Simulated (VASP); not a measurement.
Crystal: CaSe.

```xyz
4
Lattice="4.2553 0.0000 0.0000 -2.1276 3.6852 0.0000 0.0000 0.0000 6.9361" Properties=species:S:1:pos:R:3 pbc="T T T"
Ca    0.0000    0.0000    0.0000
Ca    0.0000    0.0000    3.4681
Se    0.0000    2.4568    1.7340
Se    2.1276    1.2284    5.2021
```

| Item | Value |
| --- | --- |
| Program | VASP 6.6.1 |
| Task | relaxation of cell and atoms |
| Functional | PBE |
| Potentials or basis | VASP PAW PBE potentials, release 64 (Ca_sv, Se) |
| Cutoff | 600 eV |
| k mesh | 6 × 6 × 4 |
| Occupations | fermi-dirac, width 0.02 eV |
| Spin | no spin polarisation |

At the start: pressure -0.3 GPa; volume 27.19 Å³/atom.

**Question.** Where does the relaxation end?

**Answer.** Over 7 steps the energy falls by 18.1 meV/atom and the volume is 26.91 Å³/atom (-1.0 %); space group P6_3/mmc (No. 194, to 0.1 Å) before and after.

Step by step:
| step | energy change (eV) | largest force (eV/Å) | pressure (GPa) | volume (Å³) |
| --- | --- | --- | --- | --- |
| 1 | 0.0000 | 0.0000 | -0.27 | 108.77 |
| 2 | -0.0640 | 0.0000 | -0.07 | 108.00 |
| 3 | -0.0726 | 0.0000 | 0.04 | 107.54 |
| 4 | -0.0725 | 0.0000 | 0.03 | 107.57 |
| 5 | -0.0726 | 0.0000 | -0.01 | 107.67 |
| 6 | -0.0726 | 0.0000 | -0.01 | 107.66 |
| 7 | -0.0726 | 0.0000 | 0.00 | 107.65 |

Final structure:
```
CELL_PARAMETERS angstrom
4.15386 0.00000 0.00000
-2.07693 3.59735 0.00000
0.00000 0.00000 7.20391
ATOMIC_POSITIONS crystal
Ca 0.00000 0.00000 0.00000
Ca 0.00000 0.00000 0.50000
Se 0.33333 0.66667 0.25000
Se 0.66667 0.33333 0.75000
```

Run time: the PBE cell relaxation behind this (4 atoms in its input) took 5.5 min (wall time) on one MPI rank of Intel Xeon 8259CL. Launch command: `mpirun -np 1 vasp_std > vasp.out`. The host was shared with other jobs.
